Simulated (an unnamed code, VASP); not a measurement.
## Ni in VASP and in the unnamed code

INCAR

```
SYSTEM = Ni
PREC     = Accurate       ! precision mode
ENCUT    = 520            ! plane-wave cutoff, eV
EDIFF    = 1E-6           ! SCF threshold, eV
ISMEAR   = 0              ! smearing method
SIGMA    = 0.1            ! smearing width, eV
LREAL    = .FALSE.        ! projectors in reciprocal space
LASPH    = .TRUE.         ! aspherical terms in the spheres
NELM     = 150            ! most SCF steps
ALGO     = Fast           ! electronic algorithm
ISIF     = 2              ! what is computed and relaxed
LWAVE    = .FALSE.        ! write WAVECAR
LCHARG   = .FALSE.        ! write CHGCAR
ISPIN    = 2              ! spin polarisation
MAGMOM   = 0.6            ! initial moments
LORBIT   = 11             ! projections on sites
LMAXMIX  = 4              ! l up to which the mixer works
GGA      = PS             ! functional
NBANDS   = 15             ! bands
```

The input KPOINTS:

```
Automatic mesh
0
G
  22 22 22
  0 0 0
```

POSCAR

```
Ni
1.0
   -1.3349058909      1.3349058909      1.3349058909
    1.3349058909     -1.3349058909      1.3349058909
    1.3349058909      1.3349058909     -1.3349058909
Ni
1
Direct
    0.0000000000      0.0000000000      0.0000000000
```

Input for the unnamed code:

```yaml
crystal:
  lattice:
    - [-1.3349058909, 1.3349058909, 1.3349058909]
    - [1.3349058909, -1.3349058909, 1.3349058909]
    - [1.3349058909, 1.3349058909, -1.3349058909]
  atoms:
    - { symbol: Ni, position: [0.0, 0.0, 0.0], spin: 0.6 }
basis:
  ecutwfc: 420
kpoints:
  mp_grid: { grid: [22, 22, 22] }
hamiltonian:
  xc: pbesol
scf:
  occupations: { method: gaussian, width: 0.1 }
output:
  forces: true
  stress: true
  eigenvalues: true
  populations: true
magnetization:
  spin_polarized: true
```

Alike in both runs: task single point; functional PBEsol; k mesh 22 × 22 × 22; occupations gaussian, width 0.1 eV; collinear spin.

|  | VASP | unnamed code |
| --- | --- | --- |
| version | VASP 6.6.1 | unnamed code |
| potentials or method | VASP PAW PBE potentials, release 64 (Ni) | scalar-relativistic, plane waves, PAW |
| plane-wave cutoff (eV) | 520 | 420 |
| valence electrons in the cell | 10 | 18 |

```tsv
	VASP	unnamed code	unnamed code less VASP
gap on the k mesh at the Fermi level (eV)	none	none	-
pressure (GPa)	25.6	25.9	+0.36
net moment per atom (μB)	0.37	0.38	+0.005
size of the moment on the site where the two differ most (μB)	0.37	0.40	+0.022
```

VASP's potentials were made for PBE, not for PBEsol. Site moments also hang on the region over which each program counts them. A gap of «none» marks a metal or a gap that the smearing closes. VASP's potentials hold 10 valence electrons a cell and the unnamed code's 18, so a difference there can come from the potentials and not from the codes.

Cost of the runs:

- unnamed code: 24 s of wall time on 1 thread of an Intel Xeon at 2.5 GHz (Skylake/Cascade Lake), started by `dft run input.yaml --threads 1 --pin off --max-ram 2560MiB --backend cpu --events-out ev --progress --plain --runs-dir out`.

Each time is that of a single run on a host shared with other jobs, which can slow it. A run may also have computed things that aren't shown. The unnamed code was a development build.
